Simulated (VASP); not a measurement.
# LiGe16 (a cell with a defect): single point with PBE+D3(BJ)

LiGe16 (a cell with a defect):

```
Ge Li
1.0
     0.00000    5.66000    5.66000
     5.66000    0.00000    5.66000
     5.66000    5.66000    0.00000
Ge Li
16 1
Cartesian
  -1.0183 -0.5220 -0.4026
  0.9437 0.9214 1.3877
  1.9609 2.8743 0.4737
  4.0554 4.5539 1.9609
  3.1144 0.1813 2.4986
  4.5714 1.8227 4.0700
  5.9967 3.0921 2.2177
  7.8479 4.2361 4.0102
  -0.0723 2.9495 2.6038
  1.2913 3.8958 4.6528
  2.8298 5.7145 3.7700
  4.1442 7.7517 4.4941
  2.8960 2.6962 5.8229
  4.5904 4.3136 6.7283
  6.0230 5.6467 5.2731
  7.3860 6.4875 7.0844
  4.6314 6.8653 6.7334
```

```yaml
Program: VASP 6.6.1
Task: single point
Functional: PBE
Dispersion: D3(BJ)
Potentials_or_basis: VASP PAW PBE potentials, release 64 (Ge_d, Li_sv)
Cutoff: 520 eV
k_mesh: 2 × 2 × 2
Occupations: fermi-dirac, width 0.15 eV
Spin: no spin polarisation
```

```
Largest force              : 2.401 eV/Å
Band gap on the k mesh     : zero (an odd number of electrons rules out a gap without spin polarisation)
Dispersion energy per atom : -0.302 eV
```

Forces in eV/Å, atoms in the order of the input:
```
Ge   0.570  0.069 -0.425
Ge  -0.600 -0.800  0.077
Ge   1.087  1.128  0.078
Ge  -0.609 -0.450 -0.351
Ge  -0.146  0.444  0.302
Ge  -0.287 -0.457 -0.140
Ge   1.100 -0.097  1.181
Ge  -1.071 -0.753 -0.134
Ge   1.025 -1.181  1.821
Ge  -1.492  1.173 -0.939
Ge  -0.513  0.172 -0.586
Ge   0.020  0.010 -0.177
Ge   1.192 -0.921  0.284
Ge  -1.314  0.329 -0.727
Ge   0.503 -0.317 -1.459
Ge   0.507  0.686  0.901
Li   0.028  0.964  0.292
```

Levels at points of the mesh, in eV from the Fermi level:
```tsv
k point	band 109	band 110	band 111	band 112	band 113	band 114	band 115	band 116	band 117	band 118
(0.00, 0.00, 0.00)	-0.79	-0.67	-0.58	-0.42	-0.33	-0.07	0.11	0.21	0.25	0.45
(0.50, 0.00, 0.00)	-1.33	-0.99	-0.73	-0.56	-0.36	-0.06	0.31	0.55	0.71	0.86
(0.00, 0.50, 0.00)	-1.20	-0.76	-0.74	-0.26	-0.17	0.23	0.39	0.64	0.80	0.94
(0.00, 0.00, 0.50)	-1.36	-0.83	-0.72	-0.49	-0.12	-0.02	0.24	0.47	0.74	0.90
(0.50, 0.50, 0.50)	-1.43	-1.04	-0.92	-0.50	-0.45	-0.16	-0.07	0.43	0.57	0.86
(0.50, 0.50, 0.00)	-1.18	-1.05	-0.83	-0.60	-0.38	0.23	0.33	0.51	1.17	1.53
(0.00, 0.50, 0.50)	-1.32	-1.29	-1.04	-0.76	-0.62	0.29	0.82	1.26	1.32	1.59
(0.50, 0.00, 0.50)	-1.38	-1.07	-0.76	-0.54	-0.37	0.09	0.59	1.23	1.32	1.36
```

Wall time 8.5 min on 1 thread of AMD EPYC 9R45 96-Core Processor (Zen 5), on a shared host, peak memory 0.59 GiB.

Caveat: the k points lie up to 0.48 Å⁻¹ apart, too coarse for converged energies and pressures of a metal; the atoms stand as in a frame of molecular dynamics; an odd number of electrons without spin polarisation forces a metal; a magnetic or distorted state may lie lower.
